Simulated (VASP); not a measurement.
# HCl (I4/mmm) in VASP: notebook

HCl is run at these levels: LDA; tasks: single point.

All numbers are computed with VASP 6.6.1; they aren't measurements. Logs are shortened: lines on timing, memory, paths and dates and some standing lists are left out, and cuts for length are marked.

## (1) The cell of the first run

It takes space group I4/mmm (No. 139, tetragonal). Conventional cell: a = 3.871 Å, b = 3.871 Å, c = 5.338 Å, α = 90.00°, β = 90.00°, γ = 90.00°. Within 3.5 Å of H (site symmetry 4/mmm) lie 6 Cl at 2.67 to 2.74 Å. Within 3.5 Å of Cl (site symmetry 4/mmm) lie 6 H at 2.67 to 2.74 Å.

## (2) Single point, LDA (strain +0.000 along x and y, -0.025 along z)

Contents of INCAR:

```
PREC = Accurate
ENCUT = 520
EDIFF = 1E-6
ISMEAR = 0
SIGMA = 0.15
LREAL = False
LASPH = True
NELM = 100
ALGO = Normal
ISIF = 2
LWAVE = False
LCHARG = False
NBANDS = 11
```

Contents of KPOINTS:

```
Automatic mesh
0
Gamma
  16 16 16
```

Contents of POSCAR:

```
HCl
1.0
    0.0000000000      2.7375000000      2.6690625000
    2.7375000000      0.0000000000      2.6690625000
    2.7375000000      2.7375000000      0.0000000000
H Cl
1 1
Direct
    0.0000000000      0.0000000000      0.0000000000
    0.5000000000      0.5000000000      0.5000000000
```

Potentials or basis: VASP PAW LDA potentials, release 64 (H, Cl).

Started as:

```console
> cat potpaw_LDA.64/H/POTCAR potpaw_LDA.64/Cl/POTCAR > POTCAR
> mpirun -np 1 vasp_std > vasp.out
```

OUTCAR:

```text
PREC = Accurate
   ENCUT = 520
   EDIFF = 1E-6
   ISMEAR = 0
   LREAL = False
   LASPH = True
   NELM = 100
   ISIF = 2

 ion  position               nearest neighbor table
   1  0.000  0.000  0.000-
   2  0.500  0.500  0.500-

  LATTYP: Found a body centered tetragonal cell.
 ALAT       =     3.8714096270
 C/A-ratio  =     1.3788582233

  Lattice vectors:

 A1 = (   0.0000000000,  -2.7375000000,  -2.6690625000)
 A2 = (   0.0000000000,   2.7375000000,  -2.6690625000)
 A3 = (   2.7375000000,   0.0000000000,   2.6690625000)

Analysis of symmetry for initial positions (statically):
=====================================================================
 Subroutine PRICEL returns:
 Original cell was already a primitive cell.

 Routine SETGRP: Setting up the symmetry group for a
 body centered tetragonal supercell.

 Subroutine GETGRP returns: Found 16 space group operations
 (whereof 16 operations were pure point group operations)
 out of a pool of 16 trial point group operations.

The static configuration has the point symmetry D_4h.

Analysis of symmetry for dynamics (positions and initial velocities):
=====================================================================
 Subroutine PRICEL returns:
 Original cell was already a primitive cell.

 Routine SETGRP: Setting up the symmetry group for a
 body centered tetragonal supercell.

 Subroutine GETGRP returns: Found 16 space group operations
 (whereof 16 operations were pure point group operations)
 out of a pool of 16 trial point group operations.

The dynamic configuration has the point symmetry D_4h.

 Subroutine INISYM returns: Found 16 space group operations
 (whereof 16 operations are pure point group operations),
 and found     1 'primitive' translations

----------------------------------------------------------------------------------------

                                     Primitive cell

  volume of cell :      40.0034

  direct lattice vectors                    reciprocal lattice vectors
     0.000000000  2.737500000  2.669062500    -0.182648402  0.182648402  0.187331694
     2.737500000  0.000000000  2.669062500     0.182648402 -0.182648402  0.187331694
     2.737500000  2.737500000  0.000000000     0.182648402  0.182648402 -0.187331694

  length of vectors
     3.823323277  3.823323277  3.871409627     0.319083126  0.319083126  0.319083126

  position of ions in fractional coordinates (direct lattice)
     0.000000000  0.000000000  0.000000000
     0.500000000  0.500000000  0.500000000

  ion indices of the primitive-cell ions
   primitive index   ion index
                 1           1
                 2           2

----------------------------------------------------------------------------------------

 KPOINTS: Automatic mesh

Automatic generation of k-mesh.
 Grid dimensions read from file:
 generate k-points for:   16   16   16

 Generating k-lattice:

  Cartesian coordinates                     Fractional coordinates (reciprocal lattice)
    -0.011415525  0.011415525  0.011708231     0.062500000  0.000000000  0.000000000
     0.011415525 -0.011415525  0.011708231     0.000000000  0.062500000  0.000000000
     0.011415525  0.011415525 -0.011708231    -0.000000000 -0.000000000  0.062500000

  Length of vectors
     0.019942695  0.019942695  0.019942695

  Shift w.r.t. Gamma in fractional coordinates (k-lattice)
     0.000000000  0.000000000  0.000000000

 Subroutine IBZKPT returns following result:
 ===========================================

 Found    349 irreducible k-points:

 Following reciprocal coordinates:
            Coordinates               Weight
  0.000000  0.000000  0.000000      1.000000
  0.062500  0.000000  0.000000      8.000000
  0.125000  0.000000  0.000000      8.000000
  0.187500  0.000000  0.000000      8.000000
  0.250000  0.000000  0.000000      8.000000
  0.312500  0.000000  0.000000      8.000000
[... 16 lines left out ...]
 -0.125000  0.062500  0.000000      8.000000
 -0.062500  0.062500  0.000000      4.000000
 [... further k-points ...]
   k-points           NKPTS =    349   k-points in BZ     NKDIM =    349   number of bands    NBANDS=     11
   number of dos      NEDOS =    301   number of ions     NIONS =      2
   total plane-waves  NPLWV =  23520
   dimension x,y,z NGX =    28 NGY =   28 NGZ =   30
   dimension x,y,z NGXF=    56 NGYF=   56 NGZF=   60
   ions per type =               1   1
   NGX,Y,Z   is equivalent  to a cutoff of  12.17, 12.17, 12.88 a.u.
   NGXF,Y,Z  is equivalent  to a cutoff of  24.35, 24.35, 25.77 a.u.
 SYSTEM =  unknown system
   PREC   = accura    normal or accurate (medium, high low for compatibility)
   ISTART =      0    job   : 0-new  1-cont  2-samecut
   ICHARG =      2    charge: 1-file 2-atom 10-const
   ISPIN  =      1    spin polarized calculation?
   LNONCOLLINEAR =      F non collinear calculations
   LSORBIT =      F    spin-orbit coupling
   LASPH  =      T    aspherical Exc in radial PAW
   ENCUT  =  520.0 eV  38.22 Ry    6.18 a.u.   7.11  7.11  7.20*2*pi/ulx,y,z
   NELM   =    100;   NELMIN=  2; NELMDL= -5     # of ELM steps
   EDIFF  = 0.1E-05   stopping-criterion for ELM
   LREAL  =      F    real-space projection
   EDIFFG = 0.1E-04   stopping-criterion for IOM
   NSW    =      0    number of steps for IOM
   IBRION =     -1    ionic relax: 0-MD 1-quasi-New 2-CG
   NFREE  =      0    steps in history (QN), initial steepest desc. (CG)
   ISIF   =      2    stress and relaxation
   ISYM   =      2    0-nonsym 1-usesym 2-fastsym
   POTIM  = 0.5000    time-step for ionic-motion
   TEBEG  =    0.0;   TEEND  =   0.0 temperature during run
   PSTRESS=    0.0 pullay stress
   NELECT =       8.0000    total number of electrons
   NUPDOWN=      -1.0000    fix difference up-down
   EMIN   =  10.00;   EMAX   =-10.00  energy-range for DOS
   EFERMI =   0.00;   METHOD = LEGACY
   ISMEAR =     0;   SIGMA  =   0.15  broadening in eV -4-tet -1-fermi 0-gaus
   EFERMI_NEDOS =   21; number of points for ismear=-14 and -15
   IALGO  =     38    algorithm
   IMIX   =      4    mixing-type and parameters
     AMIX     =   0.40;   BMIX     =  1.00
     AMIX_MAG =   1.60;   BMIX_MAG =  1.00
  volume/ion in A,a.u.               =      20.00       134.98
  Fermi-wavevector in a.u.,A,eV,Ry     =   0.957354  1.809136 12.470099  0.916526
  Thomas-Fermi vector in A             =   2.086364
   LORBIT       =      0    0 simple, 1 ext, 2 COOP (PROOUT), +10 PAW based schemes
   GGA     = CA    functional components
   LHFCALC =     F    Hartree Fock is set to
   AEXX    =    0.0000 exact exchange contribution
   IVDW    =     0    specifies the selected vdW correction
   LEPSILON=     F    determine dielectric tensor
   LRPA    =     F    only Hartree local field effects (RPA)
 non-spin polarized calculation
 Gauss-broadening in eV      SIGMA  =   0.15
  energy-cutoff  :      520.00
  volume of cell :       40.00
 maximum number of plane-waves:      1092
   NGX = 15   NGY = 15   NGZ = 15

 number of electron       8.0000002 magnetization

 Free energy of the ion-electron system (eV)
  ---------------------------------------------------
  ext. energy  EPLUGINS =         0.00000000
  ---------------------------------------------------
  free energy    TOTEN  =        -3.57403368 eV

  energy without entropy =       -3.57133016  energy(sigma->0) =       -3.57268192

 E-fermi :  -2.0961     XC(G=0):  -8.1529

 val. band max:       -2.1115938883   @ k =   0.4375   0.4375   0.0000
 cond. band min:      -2.0838472239   @ k =   0.5000   0.4375   0.0000
 fundamental gap:      0.0277466644
 Fermi energy:        -2.0960690556

 k-point     1 :       0.0000    0.0000    0.0000
  band No.  band energies     occupation
      1     -15.2559      2.00000
      2      -2.3124      1.95858
      3      -2.2760      1.91014
      4      -2.2235      1.77057
      5      -2.2235      1.77057
      6       9.2421      0.00000
      7      10.1911      0.00000
      8      10.1911      0.00000
      9      10.3820      0.00000
     10      12.5427      0.00000
     11      12.9219      0.00000

 k-point     2 :       0.0625    0.0000    0.0000
  band No.  band energies     occupation
      1     -15.2410      2.00000
      2      -2.8276      2.00000
      3      -2.2628      1.88411
      4      -2.2327      1.80223
      5      -1.7471      0.00100
      6       9.1034      0.00000
      7      10.0445      0.00000
      8      10.2267      0.00000
      9      10.3790      0.00000
     10      12.1833      0.00000
     11      12.5096      0.00000

 k-point     3 :       0.1250    0.0000    0.0000
  band No.  band energies     occupation
      1     -15.1982      2.00000
      2      -3.3733      2.00000
      3      -2.2813      1.91919
      4      -2.2584      1.87411
      5      -1.2565      0.00000
      6       8.5770      0.00000
      7       9.9037      0.00000
      8      10.2493      0.00000
      9      10.4294      0.00000
     10      11.7421      0.00000
     11      11.9704      0.00000

 k-point     4 :       0.1875    0.0000    0.0000
  band No.  band energies     occupation
      1     -15.1327      2.00000
      2      -3.8954      2.00000
      3      -2.3085      1.95477
      4      -2.2962      1.94079
      5      -0.8179      0.00000
      6       7.8206      0.00000
      7      10.0036      0.00000
      8      10.0435      0.00000
      9      10.2948      0.00000
     10      11.7410      0.00000
     11      11.8442      0.00000

 k-point     5 :       0.2500    0.0000    0.0000
  band No.  band energies     occupation
      1     -15.0531      2.00000
      2      -4.3703      2.00000
      3      -2.3398      1.97846
      4      -2.3397      1.97837
      5      -0.4423      0.00000
      6       7.0746      0.00000
      7       9.6567      0.00000
      8       9.9039      0.00000
      9      10.3121      0.00000
     10      12.1786      0.00000
     11      12.2059      0.00000
[... 211 lines left out ...]
 k-point    21 :      -0.2500    0.0625    0.0000
  band No.  band energies     occupation
      1     -15.0183      2.00000
      2      -4.4804      2.00000
      3      -2.4637      1.99947
      4      -2.3250      1.96911
      5      -0.3620      0.00000
      6       6.8865      0.00000
      7       9.3840      0.00000
      8       9.5356      0.00000
      9      11.0227      0.00000
     10      11.8892      0.00000
     11      13.0014      0.00000

 k-point    22 :      -0.1875    0.0625    0.0000
  band No.  band energies     occupation
      1     -15.0986      2.00000
      2      -4.0463      2.00000
      3      -2.4285      1.99827
      4      -2.2811      1.91898
      5      -0.6809      0.00000
      6       7.5648      0.00000
      7       9.3965      0.00000
      8       9.9847      0.00000
      9      10.9769      0.00000
     10      11.3064      0.00000
     11      12.5960      0.00000

 k-point    23 :      -0.1250    0.0625    0.0000
  band No.  band energies     occupation
      1     -15.1683      2.00000
      2      -3.5754      2.00000
      3      -2.3859      1.99371
      4      -2.2477      1.84718
      5      -1.0531      0.00000
      6       8.2793      0.00000
      7       9.4583      0.00000
      8      10.3736      0.00000
      9      10.8240      0.00000
     10      11.0561      0.00000
     11      12.6038      0.00000

 k-point    24 :      -0.0625    0.0625    0.0000
  band No.  band energies     occupation
      1     -15.2178      2.00000
      2      -3.1209      2.00000
      3      -2.3351      1.97576
      4      -2.2305      1.79499
      5      -1.4474      0.00000
      6       8.8372      0.00000
      7       9.7245      0.00000
      8      10.3273      0.00000
      9      10.5623      0.00000
     10      11.5002      0.00000
     11      12.7466      0.00000

 [... further k-points ...]

------------------------ aborting loop because EDIFF is reached ----------------------------------------

  FORCE on cell =-STRESS in cart. coord.  units (eV):
  Direction    XX          YY          ZZ          XY          YZ          ZX
  --------------------------------------------------------------------------------------
  -------------------------------------------------------------------------------------
  Total       -2.7304193     -2.7304193     -3.2334764      0.0000000      0.0000000      0.0000000
  in kB     -109.3560781   -109.3560781   -129.5040311      0.0000000      0.0000000      0.0000000
  external PRESSURE =    -116.0720625 kB  Pullay stress =       0.0000000 kB

 VOLUME and BASIS-vectors are now :
 -----------------------------------------------------------------------------
  energy-cutoff  :      520.00
  volume of cell :       40.00
      direct lattice vectors                 reciprocal lattice vectors
     0.000000000  2.737500000  2.669062500    -0.182648402  0.182648402  0.187331694
     2.737500000  0.000000000  2.669062500     0.182648402 -0.182648402  0.187331694
     2.737500000  2.737500000  0.000000000     0.182648402  0.182648402 -0.187331694

 POSITION                                       TOTAL-FORCE (eV/Angst)
 -----------------------------------------------------------------------------------
      0.00000      0.00000      0.00000        -0.000000     -0.000000      0.000000
      2.73750      2.73750      2.66906         0.000000      0.000000      0.000000
 -----------------------------------------------------------------------------------
    total drift:                                0.000000      0.000000      0.000000

  FREE ENERGIE OF THE ION-ELECTRON SYSTEM (eV)
  ---------------------------------------------------
  free  energy   TOTEN  =        -3.5740336802 eV

  energy  without entropy=       -3.5713301644  energy(sigma->0) =       -3.57268192
```

It took 47 s on 1 thread of Intel Xeon 6975P-C (Granite Rapids), shared host; peak memory 0.24 GiB.

Results:

```
Free energy            : -3.5740 eV
Pressure               : -11.6 GPa
Band gap on the k mesh : zero (bands 4 and 5 overlap by 0.10 eV)
```

Levels at points of the mesh, in eV from the Fermi level:
| k point | band 1 | band 2 | band 3 | band 4 | band 5 | band 6 | band 7 | band 8 | band 9 |
| --- | --- | --- | --- | --- | --- | --- | --- | --- | --- |
| (0.00, 0.00, 0.00) | -13.16 | -0.22 | -0.18 | -0.13 | -0.13 | 11.34 | 12.29 | 12.29 | 12.48 |
| (0.50, 0.00, 0.00) | -12.74 | -3.25 | -0.35 | -0.32 | 2.38 | 7.63 | 10.84 | 11.06 | 14.07 |
| (0.50, 0.50, 0.00) | -12.60 | -2.02 | -0.86 | -0.86 | -0.23 | 9.04 | 12.13 | 14.68 | 14.68 |
| (0.50, 0.00, 0.50) | -12.63 | -2.01 | -0.87 | -0.75 | -0.21 | 9.15 | 11.84 | 14.69 | 14.98 |

Caveat: the cell differs from its parent crystal (strain +0.000 along x and y, -0.025 along z); the cell stands under tension; the nearest neighbours stand farther apart than a usual bond; semilocal functionals underestimate gaps, and a narrow one can read as zero.

## (3) Single point, LDA (strain -0.025 along x and y, +0.025 along z)

Contents of INCAR:

```
  PREC = Accurate
  ENCUT = 520
  EDIFF = 1E-6
  ISMEAR = 0
  SIGMA = 0.15
  LREAL = False
  LASPH = True
  NELM = 60
  ALGO = Normal
  ISIF = 2
  LWAVE = False
  LCHARG = False
  NBANDS = 11
```

Contents of KPOINTS:

```
regular mesh
0
Gamma
  16 16 16
```

Contents of POSCAR:

```
HCl
1.0
    0.0000000000      2.6690625000      2.8059375000
    2.6690625000      0.0000000000      2.8059375000
    2.6690625000      2.6690625000      0.0000000000
H Cl
1 1
Direct
    0.0000000000      0.0000000000      0.0000000000
    0.5000000000      0.5000000000      0.5000000000
```

Potentials or basis: VASP PAW LDA potentials, release 64 (H, Cl).

Started as:

```console
> cat potpaw_LDA.64/H/POTCAR potpaw_LDA.64/Cl/POTCAR > POTCAR
> mpirun -np 1 vasp_std > vasp.out
```

It took 53 s on 1 thread of Intel Xeon 6975P-C (Granite Rapids), shared host; peak memory 0.25 GiB.

It converged, with:

| Property | Result |
| --- | --- |
| Free energy | -3.5871 eV |
| Pressure | -11.6 GPa |
| Band gap on the k mesh | zero (bands 4 and 5 overlap by 0.11 eV) |

Stress tensor (GPa, compression positive):
```
-12.82   0.00   0.00
  0.00 -12.82   0.00
  0.00   0.00  -9.20
```

Levels at points of the mesh, in eV from the Fermi level:
| k point | band 2 | band 3 | band 4 | band 5 | band 6 | band 7 |
| --- | --- | --- | --- | --- | --- | --- |
| (0.00, 0.00, 0.00) | -0.21 | -0.18 | -0.18 | -0.09 | 11.25 | 12.11 |
| (0.50, 0.00, 0.00) | -3.26 | -0.38 | -0.30 | 2.40 | 7.63 | 10.76 |
| (0.50, 0.50, 0.00) | -2.00 | -0.77 | -0.77 | -0.18 | 9.25 | 11.58 |
| (0.50, 0.00, 0.50) | -2.03 | -0.98 | -0.74 | -0.23 | 9.06 | 12.13 |

Caveat: the cell differs from its parent crystal (strain -0.025 along x and y, +0.025 along z); the cell stands under tension; the nearest neighbours stand farther apart than a usual bond; semilocal functionals underestimate gaps, and a narrow one can read as zero.

The gap in the log of VASP goes by the Fermi energy; the results here count the filled bands.